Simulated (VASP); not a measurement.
C: single point with r2SCAN

The system is C.

```xyz
2
Lattice="0.0000 1.7801 1.7801 1.7801 0.0000 1.7801 1.7801 1.7801 0.0000" Properties=species:S:1:pos:R:3 pbc="T T T"
C     0.0000    0.0000    0.0000
C     0.8901    0.8901    0.8901
```

| Property | Result |
| --- | --- |
| Program | VASP 6.6.1 |
| Task | single point |
| Functional | r2SCAN |
| Potentials or basis | VASP PAW PBE potentials, release 64 (C) |
| Cutoff | 660 eV |
| k mesh | 12 × 12 × 12 |
| Occupations | gaussian, width 0.02 eV |
| Spin | no spin polarisation |
| Dipole correction | no |
| Further INCAR settings | ALGO = Normal; EDIFF = 1e-06; NBANDS = 11 |

| Property | Result |
| --- | --- |
| Pressure | 0.1 GPa |
| Band gap on the k mesh | 4.36 eV (least direct gap 5.85 eV) |

Levels at points of the mesh, in eV from the valence-band top:
```csv
k point,band 1,band 2,band 3,band 4,band 5,band 6,band 7,band 8,band 9
"(0.00, 0.00, 0.00)",-22.77,0.00,0.00,0.00,5.85,5.85,5.85,13.95,20.47
"(0.50, 0.00, 0.00)",-16.79,-14.11,-2.99,-2.99,8.90,8.90,9.20,16.75,23.29
"(0.50, 0.50, 0.00)",-13.63,-13.63,-6.69,-6.69,5.01,5.01,17.96,17.96,24.72
```

It took 25 s on 1 thread of Intel Xeon 8481C (shared host), peak memory 0.14 GiB.

Caveat: the PAW data sets were made with another functional, which shifts forces and pressure a little. A k mesh can miss the band edges.
